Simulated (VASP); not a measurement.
Runs of VASP 6.6.1 on AlGaN2. The structure is that of space group P3m1 (No. 156), or close to it. The cells are those of the table. 

```tsv
cell	gap on the mesh (eV)	pressure (GPa)	largest force (eV/Å)
a = 3.145, b = 3.145, c = 5.173 Å, angles 90.0, 90.0, 120.0°, 4 atoms	2.75	(a)	0.23
a = 3.145, b = 3.145, c = 4.868 Å, angles 90.0, 90.0, 120.0°, 4 atoms	(b)	5.9	0.95
a = 3.145, b = 3.145, c = 5.364 Å, angles 90.0, 90.0, 120.0°, 4 atoms	2.33	(c)	0.32
a = 3.145, b = 3.145, c = 5.020 Å, angles 90.0, 90.0, 120.0°, 4 atoms	3.05	-1.3	0.36
a = 3.145, b = 3.145, c = 4.944 Å, angles 90.0, 90.0, 120.0°, 4 atoms	3.20	2.1	0.62
```

Alike in all rows: task single point; level LDA; potentials or basis VASP PAW LDA potentials, release 64 (Al, Ga_d, N); no spin polarisation; k mesh 9 × 9 × 6; cutoff (eV) 600; smearing gaussian 0.05 eV.

Fill in the values left out.

(a) -6.9; (b) 3.28; (c) -12.2.

Caveats: the stress differs along the axes, from -10 to -5 GPa (at least some runs); the stress differs along the axes, from -1 to 20 GPa (at least some runs); the stress differs along the axes, from -23 to -7 GPa (at least some runs); the stress differs along the axes, from -3 to 3 GPa (at least some runs); the stress differs along the axes, from -2 to 11 GPa (at least some runs).

A k mesh can miss the band edges, and the runs leave out spin-orbit coupling on Ga.

Run times: 5 timed runs behind this (LDA single point; inputs of 4 atoms) took 52 s to 2 min of wall time each (median 79 s), on one MPI rank of Intel Xeon 8481C. Launch command: `mpirun -np 1 vasp_std > vasp.out`. The hosts were shared with other jobs, which can slow a run.
